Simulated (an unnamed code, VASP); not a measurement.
One calculation of FeO, two programs

```
Fe O
1.0
     1.51882    0.87689    2.51958
    -1.51882    0.87689    2.51958
     0.00000   -1.75378    2.51958
Fe O
1 1
Direct
  0.00000 0.00000 0.00000
  0.50000 0.50000 0.50000
```

Alike in both runs: functional PBEsol; k mesh 11 × 11 × 11; occupations fermi-dirac, width 0.05 eV; collinear spin; Hubbard terms Fe d U = 2.0 eV.

|  | VASP | unnamed code |
| --- | --- | --- |
| version | VASP 6.6.1 | unnamed code |
| potentials or method | VASP PAW PBE potentials, release 64 (Fe, O), cutoff 520 eV | all-electron LAPW, scalar-relativistic |
| task | single point | density of states |

```tsv
	VASP	unnamed code	unnamed code less VASP
gap on the k mesh at the Fermi level (eV)	none	none	-
pressure (GPa)	-9.1	-2.5	+6.64
traceless stress, the component that is largest in VASP (GPa)	-0.75	-4.55	-3.798
net moment per atom (μB)	2.00	2.00	0.000
size of the moment on the site where the two differ most (μB)	3.71	3.65	-0.065
```

VASP's potentials were made for PBE, not for PBEsol. Site moments also hang on the region over which each program counts them. The programs project onto different local orbitals, so the same U acts differently, and such runs can settle in different states. A gap of «none» marks a metal or a gap that the smearing closes. The unnamed code ran all-electron here, and VASP with PAW potentials.

Noted on the unnamed code's run: the magnetic state may not be the lowest; U is the effective U less J, on atomic orbitals that reach past the spheres.

Cost of the runs:

- unnamed code: 110 s of wall time on 2 threads of an Arm Neoverse V2, started by `dft run input.yaml --threads 2 --pin off --max-ram 6144MiB --backend cpu --events-out ev --progress --plain --runs-dir out`.

Each time is that of a single run on a shared host, so it is rough. A run may also have computed things that aren't shown. The unnamed code was a development build. These times show the scale of the cost.
